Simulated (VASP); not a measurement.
Input of a VASP 6.6.1 run:

File INCAR:

```
SYSTEM = N
PREC = Accurate
ENCUT = 600
EDIFF = 1E-6
ISMEAR = -1
SIGMA = 0.05
LREAL = .FALSE.
LASPH = .TRUE.
NELM = 120
ALGO = Normal
ISIF = 2
LWAVE = .FALSE.
LCHARG = .FALSE.
GGA = CA
NBANDS = 8
GGA_COMPAT = .FALSE.
```

File KPOINTS:

```
regular mesh
0
G
  16 16 16
  0 0 0
```

File POSCAR:

```
N
1.0
   -1.2185169242      1.2185169242      1.2185169242
    1.2185169242     -1.2185169242      1.2185169242
    1.2185169242      1.2185169242     -1.2185169242
N
1
Direct
    0.0000000000      0.0000000000      0.0000000000
```

Potentials or basis: VASP PAW LDA potentials, release 64 (N).

The run is started by

```bash
$ cat potpaw_LDA.64/N/POTCAR > POTCAR
$ mpirun -np 1 vasp_std > vasp.out
```

(1) Predict the pressure.

Results:

(1) -15.1 GPa.

The LDA single point behind this needed 8.6 s on one MPI rank of Intel Xeon 8259CL. The host was shared with other jobs, which can slow a run.
